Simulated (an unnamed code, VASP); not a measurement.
# Y3ScO6: VASP beside the unnamed code

```
CELL_PARAMETERS angstrom
1.81711 1.04911 12.10918
-1.81711 1.04911 12.10918
0.00000 -2.09821 12.10918
ATOMIC_POSITIONS crystal
Y 0.16058 0.16058 0.16058
Y 0.32538 0.32538 0.32538
Y 0.90920 0.90920 0.90920
Sc 0.74772 0.74772 0.74772
O 0.08930 0.08930 0.08930
O 0.25659 0.25659 0.25659
O 0.80709 0.80709 0.80709
O 0.97156 0.97156 0.97156
O 0.69368 0.69368 0.69368
O 0.53079 0.53079 0.53079
```

Alike in both runs: task single point; functional PBE; k mesh 6 × 6 × 6; occupations gaussian, width 0.1 eV; no spin polarisation.

|  | VASP | unnamed code |
| --- | --- | --- |
| version | VASP 6.6.1 | unnamed code |
| potentials or method | VASP PAW PBE potentials, release 64 (Y_sv, Sc_sv, O) | scalar-relativistic, plane waves, PAW |
| plane-wave cutoff (eV) | 520 | 420 |
| valence electrons in the cell | 80 | 80 |

|  | VASP | unnamed code | unnamed code less VASP |
| --- | --- | --- | --- |
| gap on the k mesh at the Fermi level (eV) | 2.96 | 2.98 | +0.025 |
| least direct gap on the mesh (eV) | 3.35 | 3.38 | +0.024 |
| pressure (GPa) | 0.2 | 0.0 | -0.18 |
| traceless stress, the component that is largest in VASP (GPa) | 0.14 | 0.01 | -0.133 |
| rms of the force components (eV/Å) | 0.022 | 0.001 | -0.0207 |

Atom by atom the forces differ by 0.022 eV/Å (rms over components).

Run times:

|  | VASP | unnamed code |
| --- | --- | --- |
| wall time | not given | 6.3 s |
| run on | 1 core | 4 threads |
| processor | Intel Xeon Platinum 8559C (Emerald Rapids) | Arm Neoverse V2 |
| launch command | `mpirun -np 1 vasp_std > vasp.out` | `dft run input.yaml --threads 4 --pin off --max-ram 8192MiB --backend cpu --events-out ev --progress --plain --runs-dir out` |

Each run was timed once on a shared host, so it is rough. A run may also have computed things that aren't shown. The unnamed code was a development build.
